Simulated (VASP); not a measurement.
# RbTl2N (P4/mmm) in VASP: notebook, part 2 of 3

VASP 6.6.1. Earlier steps stand in the parts before.

**4. Relaxation of cell and atoms, PBE**

This run uses another cell than the first one, of 28.54 Å³/atom.

The input, INCAR:

```
SYSTEM = RbTl2N
PREC = Accurate
ENCUT = 600
EDIFF = 1E-7
ISMEAR = 0
SIGMA = 0.15
LREAL = .False.
LASPH = .True.
NELM = 120
ALGO = Normal
ISIF = 3
LWAVE = .False.
LCHARG = .False.
GGA = PE
IBRION = 2
NSW = 36
EDIFFG = -0.08
GGA_COMPAT = .False.
NELMIN = 4
```

The input, KPOINTS:

```
Automatic mesh
0
Gamma
  3 3 3
  0 0 0
```

The input, POSCAR:

```
RbTl2N
1.0
    4.2950885900      0.0000000000      0.0000000000
    0.0000000000      4.2950885900      0.0000000000
    0.0000000000      0.0000000000      6.1888469700
Rb Tl N
1 2 1
Direct
    0.5000000000      0.5000000000      0.5000000000
    0.5000000000      0.5000000000      0.0000000000
    0.0000000000      0.0000000000      0.5000000000
    0.0000000000      0.0000000000      0.0000000000
```

Potentials or basis: VASP PAW PBE potentials, release 64 (Rb_sv, Tl_d, N).

Command:

```
cat potpaw_PBE.64/Rb_sv/POTCAR potpaw_PBE.64/Tl_d/POTCAR potpaw_PBE.64/N/POTCAR > POTCAR
mpirun -np 1 vasp_std > vasp.out
```

OUTCAR:

```text
SYSTEM = RbTl2N
   PREC = Accurate
   ENCUT = 600
   EDIFF = 1E-7
   ISMEAR = 0
   LREAL = .False.
   LASPH = .True.
   NELM = 120
   ISIF = 3
   GGA = PE
   IBRION = 2
   NSW = 36
   EDIFFG = -0.08
   NELMIN = 4

 ion  position               nearest neighbor table
   1  0.500  0.500  0.500-   3 3.04   3 3.04   3 3.04   3 3.04   2 3.09   2 3.09
   2  0.500  0.500  0.000-   1 3.09   1 3.09
   3  0.000  0.000  0.500-   1 3.04   1 3.04   1 3.04   1 3.04
   4  0.000  0.000  0.000-

  LATTYP: Found a simple tetragonal cell.
 ALAT       =     4.2950885900
 C/A-ratio  =     1.4409125307

  Lattice vectors:

 A1 = (   4.2950885900,   0.0000000000,   0.0000000000)
 A2 = (   0.0000000000,   4.2950885900,   0.0000000000)
 A3 = (   0.0000000000,   0.0000000000,   6.1888469700)

Analysis of symmetry for initial positions (statically):
=====================================================================
 Subroutine PRICEL returns:
 Original cell was already a primitive cell.

 Routine SETGRP: Setting up the symmetry group for a
 simple tetragonal supercell.

 Subroutine GETGRP returns: Found 16 space group operations
 (whereof 16 operations were pure point group operations)
 out of a pool of 16 trial point group operations.

The static configuration has the point symmetry D_4h.

Analysis of symmetry for dynamics (positions and initial velocities):
=====================================================================
 Subroutine PRICEL returns:
 Original cell was already a primitive cell.

 Routine SETGRP: Setting up the symmetry group for a
 simple tetragonal supercell.

 Subroutine GETGRP returns: Found 16 space group operations
 (whereof 16 operations were pure point group operations)
 out of a pool of 16 trial point group operations.

The dynamic configuration has the point symmetry D_4h.

 Subroutine INISYM returns: Found 16 space group operations
 (whereof 16 operations are pure point group operations),
 and found     1 'primitive' translations

----------------------------------------------------------------------------------------

                                     Primitive cell

  volume of cell :     114.1705

  direct lattice vectors                    reciprocal lattice vectors
     4.295088590  0.000000000  0.000000000     0.232824068  0.000000000  0.000000000
     0.000000000  4.295088590  0.000000000     0.000000000  0.232824068  0.000000000
     0.000000000  0.000000000  6.188846970     0.000000000  0.000000000  0.161580987

  length of vectors
     4.295088590  4.295088590  6.188846970     0.232824068  0.232824068  0.161580987

  position of ions in fractional coordinates (direct lattice)
     0.500000000  0.500000000  0.500000000
     0.500000000  0.500000000  0.000000000
     0.000000000  0.000000000  0.500000000
     0.000000000  0.000000000  0.000000000

  ion indices of the primitive-cell ions
   primitive index   ion index
                 1           1
                 2           2
                 3           3
                 4           4

----------------------------------------------------------------------------------------

 KPOINTS: Automatic mesh

Automatic generation of k-mesh.
 Grid dimensions read from file:
 generate k-points for:    3    3    3

 Generating k-lattice:

  Cartesian coordinates                     Fractional coordinates (reciprocal lattice)
     0.077608023  0.000000000  0.000000000     0.333333333  0.000000000  0.000000000
     0.000000000  0.077608023  0.000000000     0.000000000  0.333333333  0.000000000
     0.000000000  0.000000000  0.053860329     0.000000000  0.000000000  0.333333333

  Length of vectors
     0.077608023  0.077608023  0.053860329

  Shift w.r.t. Gamma in fractional coordinates (k-lattice)
     0.000000000  0.000000000  0.000000000

 Subroutine IBZKPT returns following result:
 ===========================================

 Found      6 irreducible k-points:

 Following reciprocal coordinates:
            Coordinates               Weight
  0.000000  0.000000  0.000000      1.000000
  0.333333  0.000000  0.000000      4.000000
  0.333333  0.333333  0.000000      4.000000
  0.000000  0.000000  0.333333      2.000000
  0.333333  0.000000  0.333333      8.000000
  0.333333  0.333333  0.333333      8.000000
   k-points           NKPTS =      6   k-points in BZ     NKDIM =      6   number of bands    NBANDS=     24
   number of dos      NEDOS =    301   number of ions     NIONS =      4
   total plane-waves  NPLWV =  64800
   dimension x,y,z NGX =    36 NGY =   36 NGZ =   50
   dimension x,y,z NGXF=    72 NGYF=   72 NGZF=  100
   ions per type =               1   2   1
   NGX,Y,Z   is equivalent  to a cutoff of  13.93, 13.93, 13.43 a.u.
   NGXF,Y,Z  is equivalent  to a cutoff of  27.87, 27.87, 26.86 a.u.
 SYSTEM =  RbTl2N
   PREC   = accura    normal or accurate (medium, high low for compatibility)
   ISTART =      0    job   : 0-new  1-cont  2-samecut
   ICHARG =      2    charge: 1-file 2-atom 10-const
   ISPIN  =      1    spin polarized calculation?
   LNONCOLLINEAR =      F non collinear calculations
   LSORBIT =      F    spin-orbit coupling
   LASPH  =      T    aspherical Exc in radial PAW
   ENCUT  =  600.0 eV  44.10 Ry    6.64 a.u.   8.58  8.58 12.36*2*pi/ulx,y,z
   NELM   =    120;   NELMIN=  4; NELMDL= -5     # of ELM steps
   EDIFF  = 0.1E-06   stopping-criterion for ELM
   LREAL  =      F    real-space projection
   EDIFFG = -.8E-01   stopping-criterion for IOM
   NSW    =     36    number of steps for IOM
   IBRION =      2    ionic relax: 0-MD 1-quasi-New 2-CG
   NFREE  =      1    steps in history (QN), initial steepest desc. (CG)
   ISIF   =      3    stress and relaxation
   ISYM   =      2    0-nonsym 1-usesym 2-fastsym
   POTIM  = 0.5000    time-step for ionic-motion
   TEBEG  =    0.0;   TEEND  =   0.0 temperature during run
   PSTRESS=    0.0 pullay stress
   NELECT =      40.0000    total number of electrons
   NUPDOWN=      -1.0000    fix difference up-down
   EMIN   =  10.00;   EMAX   =-10.00  energy-range for DOS
   EFERMI =   0.00;   METHOD = LEGACY
   ISMEAR =     0;   SIGMA  =   0.15  broadening in eV -4-tet -1-fermi 0-gaus
   EFERMI_NEDOS =   21; number of points for ismear=-14 and -15
   IALGO  =     38    algorithm
   IMIX   =      4    mixing-type and parameters
     AMIX     =   0.40;   BMIX     =  1.00
     AMIX_MAG =   1.60;   BMIX_MAG =  1.00
  volume/ion in A,a.u.               =      28.54       192.62
  Fermi-wavevector in a.u.,A,eV,Ry     =   1.154100  2.180933 18.122241  1.331947
  Thomas-Fermi vector in A             =   2.290739
   LORBIT       =      0    0 simple, 1 ext, 2 COOP (PROOUT), +10 PAW based schemes
   GGA     = PE    functional components
   LHFCALC =     F    Hartree Fock is set to
   AEXX    =    0.0000 exact exchange contribution
   IVDW    =     0    specifies the selected vdW correction
   LEPSILON=     F    determine dielectric tensor
   LRPA    =     F    only Hartree local field effects (RPA)
 conjugate gradient relaxation of ions
 non-spin polarized calculation
 Gauss-broadening in eV      SIGMA  =   0.15
  energy-cutoff  :      600.00
  volume of cell :      114.17
 maximum number of plane-waves:      3817
 NGX is ok and might be reduce to    36

--------------------------------------- Ionic step        1  -------------------------------------------

 number of electron      40.0000003 magnetization

 Free energy of the ion-electron system (eV)
  ---------------------------------------------------
  ext. energy  EPLUGINS =         0.00000000
  ---------------------------------------------------
  free energy    TOTEN  =        -7.94470409 eV

  energy without entropy =       -7.92785600  energy(sigma->0) =       -7.93628004

------------------------ aborting loop because EDIFF is reached ----------------------------------------

  FORCE on cell =-STRESS in cart. coord.  units (eV):
  Direction    XX          YY          ZZ          XY          YZ          ZX
  --------------------------------------------------------------------------------------
  -------------------------------------------------------------------------------------
  Total        3.5490902      3.5490902      0.3067389      0.0000000      0.0000000     -0.0000000
  in kB       49.8050784     49.8050784      4.3045271      0.0000000      0.0000000     -0.0000000
  external PRESSURE =      34.6382280 kB  Pullay stress =       0.0000000 kB
[... 99 lines left out ...]
  energy  without entropy=       -8.1315354633  energy(sigma->0) =       -8.15332591

--------------------------------------- Ionic step        4  -------------------------------------------

 number of electron      39.9999998 magnetization

 Free energy of the ion-electron system (eV)
  ---------------------------------------------------
  ext. energy  EPLUGINS =         0.00000000
  ---------------------------------------------------
  free energy    TOTEN  =        -8.17779134 eV

  energy without entropy =       -8.13076071  energy(sigma->0) =       -8.15427602

 E-fermi :   2.4492     XC(G=0):  -8.3759

 val. band max:        2.3309004524   @ k =   0.3333   0.0000   0.3333
 cond. band min:       2.5378085977   @ k =   0.3333   0.0000   0.3333
 fundamental gap:      0.2069081453
 Fermi energy:         2.4492336838

 k-point     1 :       0.0000    0.0000    0.0000
  band No.  band energies     occupation
      1     -25.6788      2.00000
      2     -10.0056      2.00000
      3      -9.8245      2.00000
      4      -9.8245      2.00000
      5      -9.3762      2.00000
      6      -9.3524      2.00000
[... 182 lines left out ...]
  FREE ENERGIE OF THE ION-ELECTRON SYSTEM (eV)
  ---------------------------------------------------
  free  energy   TOTEN  =        -8.1777913350 eV

  energy  without entropy=       -8.1307607059  energy(sigma->0) =       -8.15427602

 reached required accuracy - stopping structural energy minimisation
```

It took 73 s on 1 thread of Intel Xeon 8481C, shared host; peak memory 0.26 GiB.

Results:

- Free energy: -8.1778 eV
- Relaxed volume: 33.12 Å³/atom
- Relaxed cell: a = 4.612 Å, b = 4.612 Å, c = 6.228 Å, α = 90.00°, β = 90.00°, γ = 90.00°
- Space group after relaxing (to 0.1 Å): P4/mmm (No. 123)
- Energy gained by relaxing: 58.3 meV/atom
- Ionic steps: 4
- Pressure after relaxing: 0.0 GPa
- Band gap on the k mesh: 0.21 eV

The path:
```csv
step,energy change (eV),largest force (eV/Å),pressure (GPa),volume (Å³)
1,0.0000,0.0000,3.46,114.17
2,-0.1965,0.0000,1.07,124.61
3,-0.2304,0.0000,0.21,130.44
4,-0.2331,0.0000,-0.04,132.50
```

Final structure:
```
Rb Tl N
1.0
     4.61230    0.00000    0.00000
     0.00000    4.61230    0.00000
     0.00000    0.00000    6.22835
Rb Tl N
1 2 1
Direct
  0.50000 0.50000 0.50000
  0.50000 0.50000 0.00000
  0.00000 0.00000 0.50000
  0.00000 0.00000 0.00000
```

Levels at points of the mesh, in eV from the valence-band top:
```csv
k point,band 18,band 19,band 20,band 21,band 22,band 23
"(0.00, 0.00, 0.00)",-1.27,-0.33,-0.33,2.52,2.88,3.21
```

Caveat: the k points lie up to 0.45 Å⁻¹ apart in the final cell; the volume moved by over 15 % at a fixed basis, so the end points are rough; spin-orbit coupling is left out, which moves the levels of the heavy elements.

(Part 2 of 3 ends here.)

The gap in the log of VASP goes by the Fermi energy; the results here count the filled bands.